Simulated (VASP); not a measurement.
Input of a VASP 6.6.1 run:

The input INCAR:

```
SYSTEM = SnO
PREC     = Accurate       ! precision mode
ENCUT    = 600            ! plane-wave cutoff, eV
EDIFF    = 1E-6           ! SCF threshold, eV
ISMEAR   = 0              ! smearing method
SIGMA    = 0.05           ! smearing width, eV
LREAL    = .False.        ! projectors in reciprocal space
LASPH    = .True.         ! aspherical terms in the spheres
NELM     = 120            ! most SCF steps
ALGO     = Normal         ! electronic algorithm
ISIF     = 2              ! what is computed and relaxed
LWAVE    = .False.        ! write WAVECAR
LCHARG   = .True.         ! write CHGCAR
GGA      = PE             ! functional
IVDW     = 12             ! dispersion correction
LELF     = .True.         ! ELF
LVHAR    = .True.       
NBANDS   = 28             ! bands
GGA_COMPAT= .False.
```

Contents of KPOINTS:

```
regular mesh
0
Gamma
  8 6 8
  0 0 0
```

File POSCAR:

```
SnO
1.0
    3.4703534150     -0.0892108792      0.0000000000
   -0.1524928332      5.9320570414      0.0000000000
    0.0000000000      0.0000000000      3.9124910623
Sn O
2 2
Direct
    0.0000000000      0.2345104856      0.5269946555
    0.5000000000      0.7654895144      0.0269946555
    0.0000000000      0.8836051479      0.7230063445
    0.5000000000      0.1163948521      0.2230063445
```

Potentials or basis: VASP PAW PBE potentials, release 64 (Sn_d, O).

The run is started by

```bash
$ cat potpaw_PBE.64/Sn_d/POTCAR potpaw_PBE.64/O/POTCAR > POTCAR
$ mpirun -np 1 vasp_std > vasp.out
```

(1) Estimate the pressure.

(2) Predict the band gap on the k mesh.

## Answers

(1) -5.4 GPa.

(2) 1.41 eV (least direct gap 2.07 eV).

Caveat: the cell stands under tension; spin-orbit coupling is left out, which moves the levels of the heavy elements.

Cost: the PBE+D3(BJ) single point behind this (4 atoms in its input) needed 5.8 min of wall time on one MPI rank of virtual AMD Turin. The host was shared with other jobs, which can slow a run.
